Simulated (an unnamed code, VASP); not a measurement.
# InP in VASP and in the unnamed code

Contents of POSCAR:

```
InP
1.0
    0.0000000000      2.9305000000      2.9305000000
    2.9305000000      0.0000000000      2.9305000000
    2.9305000000      2.9305000000      0.0000000000
In P
1 1
Direct
    0.0000000000      0.0000000000      0.0000000000
    0.7500000000      0.7500000000      0.7500000000
```

Contents of INCAR.step1:

```
SYSTEM = InP
ALGO     = Normal         ! electronic algorithm
EDIFF    = 1E-5           ! SCF threshold, eV
ENCUT    = 600            ! plane-wave cutoff, eV
GGA      = PE             ! functional
ISMEAR   = -1             ! smearing method
LASPH    = .True.         ! aspherical terms in the spheres
LCHARG   = .False.        ! write CHGCAR
LREAL    = .False.        ! projectors in reciprocal space
LWAVE    = .True.         ! write WAVECAR
NBANDS   = 16             ! bands
NELM     = 80             ! most SCF steps
PREC     = Accurate       ! precision mode
SIGMA    = 0.05           ! smearing width, eV
```

Contents of INCAR.step2:

```
SYSTEM = InP
AEXX     = 0.25           ! exact-exchange fraction
ALGO     = Normal         ! electronic algorithm
EDIFF    = 1E-7           ! SCF threshold, eV
EDIFFG   = -0.01          ! ionic threshold
ENCUT    = 600            ! plane-wave cutoff, eV
GGA      = PE             ! functional
HFSCREEN = 0.3            ! screening, 1/A
IBRION   = 2              ! ionic algorithm
ISIF     = 3              ! what is computed and relaxed
ISMEAR   = -1             ! smearing method
ISTART   = 1            
LASPH    = .True.         ! aspherical terms in the spheres
LCHARG   = .False.        ! write CHGCAR
LHFCALC  = .True.         ! exact exchange
LREAL    = .False.        ! projectors in reciprocal space
LWAVE    = .False.        ! write WAVECAR
NELM     = 80             ! most SCF steps
NSW      = 60             ! ionic steps
PREC     = Accurate       ! precision mode
PRECFOCK = Normal       
SIGMA    = 0.05           ! smearing width, eV
```

File KPOINTS:

```
k-points
0
Gamma
  4 4 4
  0 0 0
```

input.yaml

```yaml
crystal:
  lattice:
    - [0.0, 2.9305, 2.9305]
    - [2.9305, 0.0, 2.9305]
    - [2.9305, 2.9305, 0.0]
  atoms:
    - { symbol: In, position: [0.0, 0.0, 0.0] }
    - { symbol: P, position: [0.75, 0.75, 0.75] }
hamiltonian:
  xc: { exchange: pbe, correlation: pbe, exx: { coeff: 0.25, omega: 0.3 } }
  pseudopotentials: { kind: paw }
kpoints:
  mp_grid: { grid: [4, 4, 4] }
scf:
  occupations: { method: fermi_dirac, width: 0.05 }
output:
  forces: true
  stress: true
  write_density: true
  write_potential: true
  elf: true
  volumetric_format: npy
relax:
  f_tol: 0.01
  max_steps: 40
  cell: { stress_tol: 0.05 }
```

Alike in both runs: task relaxation of cell and atoms; functional PBE-based screened hybrid with a share of 0.25 of exact exchange and HFSCREEN = 0.3; k mesh 4 × 4 × 4; occupations fermi-dirac, width 0.05 eV; no spin polarisation.

```csv
,VASP,unnamed code
version,VASP 6.6.1,unnamed code
potentials or method,"VASP PAW PBE potentials, release 64 (In_d, P)",unnamed-code PAW
plane-wave cutoff (eV),600,420
valence electrons in the cell,18,18
```

|  | VASP | unnamed code | unnamed code less VASP |
| --- | --- | --- | --- |
| gap on the k mesh at the Fermi level, each at its own relaxed structure (eV) | 1.20 | 1.19 | -0.001 |
| relaxed volume (Å³/atom) | 25.84 | 25.86 | +0.020 |
| relaxed length of the cell vector where the two differ most in proportion (Å) | 4.181 | 4.182 | +0.0011 |

VASP's potentials were made for PBE, not for PBE-based screened hybrid.

The k mesh is coarse, so the values compare programs but aren't converged. Noted on the unnamed code's run: the plane-wave basis is chosen anew once the cell has moved, so the energies of steps on either side of that aren't comparable.

Time and hardware:

|  | VASP | unnamed code |
| --- | --- | --- |
| wall time | not given | 47 s |
| run on | 1 core | 2 threads |
| processor | AMD EPYC 9R45 (Zen 5) | Intel Xeon at 2.7 GHz |
| launch command | `mpirun -np 1 vasp_std > vasp.out` | `dft run input.yaml --threads 2 --pin off --max-ram 5632MiB --backend cpu --events-out ev --progress --plain --runs-dir out` |

Each run was timed once on a host shared with other jobs, which can slow it. The unnamed code's time covers its whole relaxation, of 4 steps. The unnamed code was a development build. These times show the scale of the cost.
